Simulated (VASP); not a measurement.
Here is a VASP 6.6.1 calculation.

INCAR

```
SYSTEM = AlTc12
PREC = Accurate
ENCUT = 520
EDIFF = 1E-6
ISMEAR = 0
SIGMA = 0.1
LREAL = .FALSE.
LASPH = .TRUE.
NELM = 80
ALGO = Normal
ISIF = 2
LWAVE = .FALSE.
LCHARG = .TRUE.
GGA = PE
LELF = .TRUE.
LVHAR = .TRUE.
NBANDS = 92
```

Contents of KPOINTS:

```
regular mesh
0
G
  4 4 1
  0 0 0
```

Contents of POSCAR:

```
AlTc12
1.0
    5.4800000000      0.0000000000      0.0000000000
    2.7400000000      4.7458190000      0.0000000000
    0.0000000000      0.0000000000     15.3949600000
Tc Al
12 1
Direct
    0.0000000000      0.0000000000      0.0649563234
    0.5000000000      0.0000000000      0.0649563234
   -0.0000000527      0.5000001054      0.0649563234
    0.4999999473      0.5000001054      0.0649563234
   -0.1667189100      0.3334589878      0.1993788227
    0.3335058638      0.3329134550      0.2021051695
   -0.1671829395      0.8336377767      0.2021151728
    0.3333330976      0.8334487683      0.2022334582
   -0.0064647110      0.0112305168      0.3420809797
    0.4991518221     -0.0006755420      0.3398808441
   -0.0053231604      0.4948477808      0.3422131009
    0.5110155591      0.4937331154      0.3420926719
    0.1679660354      0.6682401921      0.4694214210
```

Potentials or basis: VASP PAW PBE potentials, release 64 (Tc_pv, Al).

The run is started by

```bash
$ cat potpaw_PBE.64/Tc_pv/POTCAR potpaw_PBE.64/Al/POTCAR > POTCAR
$ mpirun -np 1 vasp_std > vasp.out
```

What does it give for the band gap on the k mesh?

Zero (an odd number of electrons rules out a gap without spin polarisation).

Estimate the largest force.

0.203 eV/Å.

Forces on the atoms (eV/Å):
```
Tc  -0.002 -0.040 -0.017
Tc  -0.004 -0.001  0.203
Tc   0.026  0.017 -0.016
Tc  -0.037  0.020 -0.018
Tc   0.007  0.002 -0.017
Tc  -0.006  0.005  0.003
Tc   0.000 -0.009  0.002
Tc  -0.002 -0.001 -0.014
Tc   0.011  0.003 -0.032
Tc   0.009  0.004 -0.034
Tc   0.000  0.000 -0.029
Tc   0.009  0.007 -0.033
Al  -0.012 -0.007  0.002
```

Caveat: there is no dipole correction, which matters where the two faces differ.

Run time: the PBE single point behind this (13 atoms in its input) took 23 min on one MPI rank of AMD EPYC 7R43 (Zen 3). The host was shared with other jobs, which can slow a run.
